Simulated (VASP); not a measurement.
# Ag (Fm-3m) in VASP: notebook

The runs below take Ag through elastic constants, single point, relaxation of cell and atoms, with LDA, PBE+D4+U.

All numbers are computed with VASP 6.6.1; they aren't measurements. Logs are shortened: lines on timing, memory, paths and dates and some standing lists are left out, and cuts for length are marked.

### Step 1. The cell of the first run

Symmetry: Fm-3m, No. 225, cubic system. The conventional cell has a = 4.085 Å, b = 4.085 Å, c = 4.085 Å, α = 90.00°, β = 90.00°, γ = 90.00°. Ag (site symmetry m-3m) has 12 Ag at 2.89 Å within 3.8 Å.

### Step 2. Elastic constants, LDA

Input file INCAR:

```
SYSTEM = Ag
  PREC = Accurate
  ENCUT = 600
  EDIFF = 1E-8
  ISMEAR = -1
  SIGMA = 0.05
  LREAL = .FALSE.
  LASPH = .TRUE.
  NELM = 60
  ALGO = Normal
  ISIF = 3
  LWAVE = .FALSE.
  LCHARG = .FALSE.
  NBANDS = 12
  IBRION = 6
  NFREE = 2
  POTIM = 0.015
  NSW = 1
```

Input file KPOINTS:

```
regular mesh
0
G
  8 8 8
  0 0 0
```

Input file POSCAR:

```
Ag
1.0
    0.0000000000      2.0427500000      2.0427500000
    2.0427500000      0.0000000000      2.0427500000
    2.0427500000      2.0427500000      0.0000000000
Ag
1
Direct
    0.0000000000      0.0000000000      0.0000000000
```

Potentials or basis: VASP PAW LDA potentials, release 64 (Ag).

Run with:

```console
$ cat potpaw_LDA.64/Ag/POTCAR > POTCAR
$ mpirun -np 1 vasp_std > vasp.out
```

OUTCAR:

```text
SYSTEM = Ag
   PREC = Accurate
   ENCUT = 600
   EDIFF = 1E-8
   ISMEAR = -1
   LREAL = .FALSE.
   LASPH = .TRUE.
   NELM = 60
   ISIF = 3
   IBRION = 6
   NFREE = 2
   POTIM = 0.015
   NSW = 1

 ion  position               nearest neighbor table
   1  0.000  0.000  0.000-

  LATTYP: Found a face centered cubic cell.
 ALAT       =     4.0855000000

  Lattice vectors:

 A1 = (   0.0000000000,   2.0427500000,   2.0427500000)
 A2 = (   2.0427500000,   0.0000000000,   2.0427500000)
 A3 = (   2.0427500000,   2.0427500000,   0.0000000000)

Analysis of symmetry for initial positions (statically):
=====================================================================
 Subroutine PRICEL returns:
 Original cell was already a primitive cell.

 Routine SETGRP: Setting up the symmetry group for a
 face centered cubic supercell.

 Subroutine GETGRP returns: Found 48 space group operations
 (whereof 48 operations were pure point group operations)
 out of a pool of 48 trial point group operations.

The static configuration has the point symmetry O_h .

Analysis of symmetry for dynamics (positions and initial velocities):
=====================================================================
 Subroutine PRICEL returns:
 Original cell was already a primitive cell.

 Routine SETGRP: Setting up the symmetry group for a
 face centered cubic supercell.

 Subroutine GETGRP returns: Found 48 space group operations
 (whereof 48 operations were pure point group operations)
 out of a pool of 48 trial point group operations.

The dynamic configuration has the point symmetry O_h .

 Subroutine INISYM returns: Found 48 space group operations
 (whereof 48 operations are pure point group operations),
 and found     1 'primitive' translations

----------------------------------------------------------------------------------------

                                     Primitive cell

  volume of cell :      17.0481

  direct lattice vectors                    reciprocal lattice vectors
     0.000000000  2.042750000  2.042750000    -0.244768082  0.244768082  0.244768082
     2.042750000  0.000000000  2.042750000     0.244768082 -0.244768082  0.244768082
     2.042750000  2.042750000  0.000000000     0.244768082  0.244768082 -0.244768082

  length of vectors
     2.888884755  2.888884755  2.888884755     0.423950755  0.423950755  0.423950755

  position of ions in fractional coordinates (direct lattice)
     0.000000000  0.000000000  0.000000000

  ion indices of the primitive-cell ions
   primitive index   ion index
                 1           1

----------------------------------------------------------------------------------------

 KPOINTS: regular mesh

Automatic generation of k-mesh.
 Grid dimensions read from file:
 generate k-points for:    8    8    8

 Generating k-lattice:

  Cartesian coordinates                     Fractional coordinates (reciprocal lattice)
    -0.030596010  0.030596010  0.030596010     0.125000000  0.000000000  0.000000000
     0.030596010 -0.030596010  0.030596010     0.000000000  0.125000000  0.000000000
     0.030596010  0.030596010 -0.030596010     0.000000000  0.000000000  0.125000000

  Length of vectors
     0.052993844  0.052993844  0.052993844

  Shift w.r.t. Gamma in fractional coordinates (k-lattice)
     0.000000000  0.000000000  0.000000000

 Subroutine IBZKPT returns following result:
 ===========================================
[... 91 lines left out ...]
  ---------------------------------------------------
  ext. energy  EPLUGINS =         0.00000000
  ---------------------------------------------------
  free energy    TOTEN  =        -3.72938461 eV

  energy without entropy =       -3.72537907  energy(sigma->0) =       -3.72738184

------------------------ aborting loop because EDIFF is reached ----------------------------------------

  FORCE on cell =-STRESS in cart. coord.  units (eV):
  Direction    XX          YY          ZZ          XY          YZ          ZX
  --------------------------------------------------------------------------------------
  -------------------------------------------------------------------------------------
  Total       -0.6989006     -0.6989006     -0.6989006     -0.0000000      0.0000000     -0.0000000
  in kB      -65.6826005    -65.6826005    -65.6826005     -0.0000000      0.0000000     -0.0000000
  external PRESSURE =     -65.6826005 kB  Pullay stress =       0.0000000 kB
[... 86 lines left out ...]
  FREE ENERGIE OF THE ION-ELECTRON SYSTEM (eV)
  ---------------------------------------------------
  free  energy   TOTEN  =        -3.7385202198 eV

  energy  without entropy=       -3.7348853258  energy(sigma->0) =       -3.73670277

[... ionic steps 4 to 12 ...]

--------------------------------------- Ionic step       13  -------------------------------------------

 number of electron      10.9999999 magnetization

------------------------ aborting loop because EDIFF is reached ----------------------------------------
[... 65 lines left out ...]
--------------------------------------- Ionic step       15  -------------------------------------------

 number of electron      11.0000000 magnetization

 Free energy of the ion-electron system (eV)
  ---------------------------------------------------
  ext. energy  EPLUGINS =         0.00000000
  ---------------------------------------------------
  free energy    TOTEN  =        -3.72938518 eV

  energy without entropy =       -3.72537964  energy(sigma->0) =       -3.72738241

 E-fermi :   7.9642     XC(G=0): -12.5832

 val. band max:        7.8752494776   @ k =   0.5000   0.2500   0.1250
 cond. band min:       8.3505327745   @ k =   0.5000   0.3750   0.1250
 fundamental gap:      0.4752832969
 Fermi energy:         7.9642327652

 k-point     1 :       0.0000    0.0000    0.0000
  band No.  band energies     occupation
      1       0.3197      2.00000
      2       3.3822      2.00000
      3       3.3822      2.00000
      4       3.3822      2.00000
      5       4.4378      2.00000
      6       4.4378      2.00000
      7      24.1692      0.00000
      8      27.6729      0.00000
      9      27.6729      0.00000
     10      27.6729      0.00000
     11      32.6911      0.00000
     12      33.6721      0.00000
[... 331 lines left out ...]
 k-point    24 :      -0.3750    0.2500    0.1250
  band No.  band energies     occupation
      1       2.4297      2.00000
      2       2.9313      2.00000
      3       3.8157      2.00000
      4       3.9954      2.00000
      5       5.1650      2.00000
      6      10.4288      0.00000
      7      12.0509      0.00000
      8      20.4749      0.00000
      9      20.7296      0.00000
     10      26.5775      0.00000
     11      31.3849      0.00000
     12      35.3910      0.00000

 [... further k-points ...]
[... 5 lines left out ...]
  --------------------------------------------------------------------------------------
  -------------------------------------------------------------------------------------
  Total       -0.6988601     -0.6988601     -0.6988601     -0.0000000     -0.0000000     -0.0000000
  in kB      -65.6787924    -65.6787924    -65.6787924     -0.0000000     -0.0000000     -0.0000000
  external PRESSURE =     -65.6787924 kB  Pullay stress =       0.0000000 kB
[... 16 lines left out ...]
  FREE ENERGIE OF THE ION-ELECTRON SYSTEM (eV)
  ---------------------------------------------------
  free  energy   TOTEN  =        -3.7293851769 eV

  energy  without entropy=       -3.7253796369  energy(sigma->0) =       -3.72738241

 INTERNAL STRAIN TENSORS FROM STRAINED CELLS
 ============================================

 INTERNAL STRAIN TENSOR FOR ION    1 for displacements in x,y,z  (eV/Angst):
          X           Y           Z          XY          YZ          ZX
  --------------------------------------------------------------------------------
  x     0.00000     0.00000    -0.00000    -0.00000     0.00000    -0.00000
  y     0.00000    -0.00000    -0.00000    -0.00000     0.00000    -0.00000
  z    -0.00000    -0.00000     0.00000     0.00000     0.00000     0.00000

 INTERNAL STRAIN TENSORS FROM DISPLACED ATOMS
 ============================================

 INTERNAL STRAIN TENSOR FOR ION    1 for displacements in x,y,z  (eV/Angst):
          X           Y           Z          XY          YZ          ZX
  --------------------------------------------------------------------------------
  x     0.00000     0.00000     0.00000     0.00000     0.00000     0.00000
  y     0.00000     0.00000     0.00000     0.00000     0.00000     0.00000
  z     0.00000     0.00000     0.00000     0.00000     0.00000     0.00000

 Eigenvectors and eigenvalues of the dynamical matrix
 ----------------------------------------------------

   1 f/i=    0.000000 THz     0.000000 2PiTHz    0.000000 cm-1     0.000000 meV
             X         Y         Z           dx          dy          dz
      0.000000  0.000000  0.000000     1.000000    0.000000    0.000000

   2 f/i=    0.000000 THz     0.000000 2PiTHz    0.000000 cm-1     0.000000 meV
             X         Y         Z           dx          dy          dz
      0.000000  0.000000  0.000000     0.000000    1.000000    0.000000

   3 f/i=    0.000000 THz     0.000000 2PiTHz    0.000000 cm-1     0.000000 meV
             X         Y         Z           dx          dy          dz
      0.000000  0.000000  0.000000     0.000000    0.000000    1.000000

--------------------------------------------------------------------------------------------------------

 ELASTIC MODULI CONTR FROM IONIC RELAXATION (kBar)
 Direction    XX          YY          ZZ          XY          YZ          ZX
 --------------------------------------------------------------------------------
 XX           0.0000      0.0000      0.0000      0.0000      0.0000      0.0000
 YY           0.0000      0.0000      0.0000      0.0000      0.0000      0.0000
 ZZ           0.0000      0.0000      0.0000      0.0000      0.0000      0.0000
 XY           0.0000      0.0000      0.0000      0.0000      0.0000      0.0000
 YZ           0.0000      0.0000      0.0000      0.0000      0.0000      0.0000
 ZX           0.0000      0.0000      0.0000      0.0000      0.0000      0.0000
 --------------------------------------------------------------------------------

 TOTAL ELASTIC MODULI (kBar)
 Direction    XX          YY          ZZ          XY          YZ          ZX
 --------------------------------------------------------------------------------
 XX        1169.9944    996.2928    996.2928      0.0000      0.0000     -0.0000
 YY         996.2928   1169.9944    996.2928     -0.0000      0.0000      0.0000
 ZZ         996.2928    996.2928   1169.9944      0.0000      0.0000      0.0000
 XY           0.0000     -0.0000      0.0000    247.7364      0.0000      0.0000
 YZ           0.0000      0.0000      0.0000      0.0000    247.7364      0.0000
 ZX          -0.0000      0.0000      0.0000      0.0000      0.0000    247.7364
 --------------------------------------------------------------------------------
```

It took 54 s on 1 thread of Intel Xeon 6975P-C (Granite Rapids), shared host; peak memory 0.19 GiB.

What came out:

```yaml
Elastic_constants_C11_C12_C44: 110, 93, 25 GPa
Voigt_bulk_modulus: 99 GPa
```

Elastic tensor in Voigt notation (GPa, in the Cartesian axes of the cell as first typed):
```
110  93  93   0   0   0
 93 110  93   0   0   0
 93  93 110   0   0   0
  0   0   0  25   0   0
  0   0   0   0  25   0
  0   0   0   0   0  25
```

Clamped-ion elastic tensor (GPa):
```
110  93  93   0   0   0
 93 110  93   0   0   0
 93  93 110   0   0   0
  0   0   0  25   0   0
  0   0   0   0  25   0
  0   0   0   0   0  25
```

Note on the elastic constants: the cell is under a tension of 6.6 GPa (a pressure of −6.6 GPa), the mean of the first three numbers on the first "in kB" line of OUTCAR. VASP's IBRION = 6 tables leave the pressure out of the nine constants of the upper-left block (C11, C12, …, C33). This is a convention, and it matters only for a stressed cell: the moduli and the test of stability need the slopes of stress against strain, which include it. So 6.6 GPa was taken from those nine, and the others, such as C44, are unchanged. That makes C11 110 GPa in place of 117, and the Voigt bulk modulus 99 GPa in place of 105. The table in the OUTCAR excerpt is as VASP printed it.

Caveat: the cell is under stress, which shifts elastic constants.

(Continued in part 2 of 2.)
